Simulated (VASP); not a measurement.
## SiSn4Se8: single point with PBE

SiSn4Se8, a slab with vacuum:

```
Sn Se Si
1.0
     7.74000    0.00000    0.00000
    -3.87000    6.70304    0.00000
     0.00000    0.00000   14.90000
Sn Se Si
4 8 1
Direct
  0.00313 0.00330 0.14580
  0.02736 0.50625 0.14873
  0.48864 0.99989 0.16581
  0.49590 0.50522 0.16634
  0.30176 0.16200 0.27155
  0.18437 0.34350 0.04369
  0.32268 0.67156 0.27550
  0.17426 0.83465 0.04668
  0.82155 0.16451 0.27487
  0.67451 0.33964 0.06264
  0.83248 0.68066 0.27375
  0.65407 0.83472 0.05477
  0.83108 0.92418 0.37054
```

```
Program             : VASP 6.6.1
Task                : single point
Functional          : PBE
Potentials or basis : VASP PAW PBE potentials, release 64 (Sn_d, Se, Si)
Cutoff              : 400 eV
k mesh              : 2 × 2 × 1
Occupations         : gaussian, width 0.02 eV
Spin                : collinear spin, zero start
Starting moments    : [0.0, 0.0, 0.0, 0.0, 0.0, 0.0, 0.0, 0.0, 0.0, 0.0, 0.0, 0.0, 0.0] μB
```

The largest force is 0.026 eV/Å, the band gap on the k mesh is zero (filled and empty bands overlap) and the net moment is 0.00 μB per cell. The valence electrons inside the program's atomic spheres are Sn 12.13, 12.16, 12.14 (each value once); Se 3.79, 3.81, 3.84, 3.80 (each value once); Si 1.52.

Forces in eV/Å, atoms in the order of the input:
```
Sn  -0.023 -0.002  0.012
Sn  -0.001  0.015 -0.015
Sn  -0.006 -0.001  0.010
Sn  -0.002  0.004  0.002
Se   0.015  0.011  0.016
Se   0.006  0.004 -0.012
Se   0.004  0.003  0.020
Se   0.007 -0.010 -0.011
Se   0.001  0.001  0.002
Se  -0.003 -0.008 -0.011
Se  -0.002 -0.009 -0.005
Se   0.001 -0.009 -0.018
Si   0.004  0.000  0.009
```

Levels at points of the mesh, in eV from the Fermi level:
Spin up:
```tsv
k point	band 49	band 50	band 51	band 52	band 53	band 54	band 55	band 56	band 57	band 58
(0.00, 0.00, 0.00)	-1.53	-1.49	-1.44	-1.18	-1.13	-0.72	-0.48	-0.42	0.38	1.08
(0.50, 0.00, 0.00)	-2.10	-1.66	-1.45	-1.36	-1.12	0.17	0.36	0.54	0.56	1.35
(0.00, 0.50, 0.00)	-2.04	-1.79	-1.37	-1.34	-1.26	0.05	0.20	0.42	0.64	1.33
(0.50, 0.50, 0.00)	-2.02	-1.76	-1.37	-1.30	-1.28	-0.05	0.17	0.38	0.62	1.32
```
Spin down:
```
           k point  band 50  band 51  band 52  band 53  band 54  band 55  band 56  band 57
(0.00, 0.00, 0.00)    -1.49    -1.44    -1.18    -1.13    -0.72    -0.48    -0.42     0.38
(0.50, 0.00, 0.00)    -1.66    -1.45    -1.36    -1.12     0.17     0.36     0.54     0.56
(0.00, 0.50, 0.00)    -1.79    -1.37    -1.34    -1.26     0.05     0.20     0.42     0.64
(0.50, 0.50, 0.00)    -1.76    -1.37    -1.30    -1.28    -0.05     0.17     0.38     0.62
```

Run time: 8.6 min on 1 thread of Intel(R) Xeon(R) Platinum 8488C (Sapphire Rapids), on a shared host, peak memory 0.8 GiB.

Caveat: the k points lie up to 0.47 Å⁻¹ apart, too coarse for converged energies and pressures of a metal; there is no dipole correction, which matters where the two faces differ; spin-orbit coupling is left out, which moves the levels of the heavy elements.
